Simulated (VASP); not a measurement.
A run of VASP 6.6.1:

INCAR

```
  PREC = Accurate
  ENCUT = 410
  EDIFF = 1E-6
  ISMEAR = 0
  SIGMA = 0.04
  LREAL = False
  LASPH = True
  NELM = 120
  ALGO = Normal
  ISIF = 2
  LWAVE = False
  LCHARG = False
  LDIPOL = True
  IDIPOL = 3
  DIPOL = 0.5 0.5 0.501
  GGA = PE
  IVDW = 12
  NBANDS = 33
  GGA_COMPAT = False
  NELMDL = -8
```

KPOINTS

```
Automatic mesh
0
Gamma
  12 12 1
```

POSCAR

```
Ge2Te2Pt
1.0
    3.9974930280      0.0000000000      0.0000000000
   -1.9987465140      3.4619305137      0.0000000000
    0.0000000000      0.0000000000     21.6600000000
Te Pt Ge
2 1 2
Direct
    0.3333333333      0.6666666667      0.3509995930
    0.6666666667      0.3333333333      0.4796407492
    0.0000000000      0.0000000000      0.4161920003
    0.6666666667      0.3333333333      0.6114313361
    0.0000000000      0.0000000000      0.6491232097
```

Potentials or basis: VASP PAW PBE potentials, release 64 (Te, Pt, Ge_d).

Launch:

```console
$ cat potpaw_PBE.64/Te/POTCAR potpaw_PBE.64/Pt/POTCAR potpaw_PBE.64/Ge_d/POTCAR > POTCAR
$ mpirun -np 1 vasp_std > vasp.out
```

Hardware: 1 thread of Intel(R) Xeon(R) Processor (Emerald Rapids), with other jobs on the host.

Problem. How long does it take, and how much memory?

Solution. Wall time 5.6 min on 1 thread of Intel(R) Xeon(R) Processor (Emerald Rapids), with other jobs on the host, peak memory 0.41 GiB. Counts: scf iterations 33, k points 19.
